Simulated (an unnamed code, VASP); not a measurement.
## BaH2: VASP beside the unnamed code

```
CELL_PARAMETERS angstrom
4.38454 0.00000 0.00000
-2.19227 3.79712 0.00000
0.00000 0.00000 5.79561
ATOMIC_POSITIONS crystal
Ba 0.66667 0.33333 0.75000
Ba 0.33333 0.66667 0.25000
H 0.33333 0.66667 0.75000
H 0.66667 0.33333 0.25000
H 0.00000 0.00000 0.50000
H 0.00000 0.00000 0.00000
```

Alike in both runs: functional PBEsol; k mesh 9 × 9 × 6; occupations gaussian, width 0.02 eV; no spin polarisation.

The unnamed code relaxed the structure, and its values are those at the end. VASP's run is a single point on that final structure, the one shown.

|  | VASP | unnamed code |
| --- | --- | --- |
| version | VASP 6.6.1 | unnamed code |
| potentials or method | VASP PAW PBE potentials, release 64 (Ba_sv, H) | scalar-relativistic, plane waves, PAW |
| plane-wave cutoff (eV) | 520 | 420 |
| valence electrons in the cell | 24 | 24 |

|  | VASP | unnamed code | unnamed code less VASP |
| --- | --- | --- | --- |
| gap on the k mesh at the Fermi level (eV) | 1.53 | 1.69 | +0.155 |
| least direct gap on the mesh (eV) | 2.44 | 2.62 | +0.181 |
| pressure (GPa) | 0.8 | 0.0 | -0.78 |

VASP's potentials were made for PBE, not for PBEsol.

Neither program's run includes spin-orbit coupling.

Run times:

- unnamed code: 37 s of wall time on 2 threads of an Intel Xeon at 2.5 GHz (Skylake/Cascade Lake), started by `dft run input.yaml --threads 2 --pin off --max-ram 5120MiB --backend cpu --events-out ev --progress --plain --runs-dir out`.

Each run was timed once on a host shared with other jobs, which can slow it. The unnamed code's time covers its whole relaxation, of 6 steps. The unnamed code was a development build. These times show the scale of the cost.
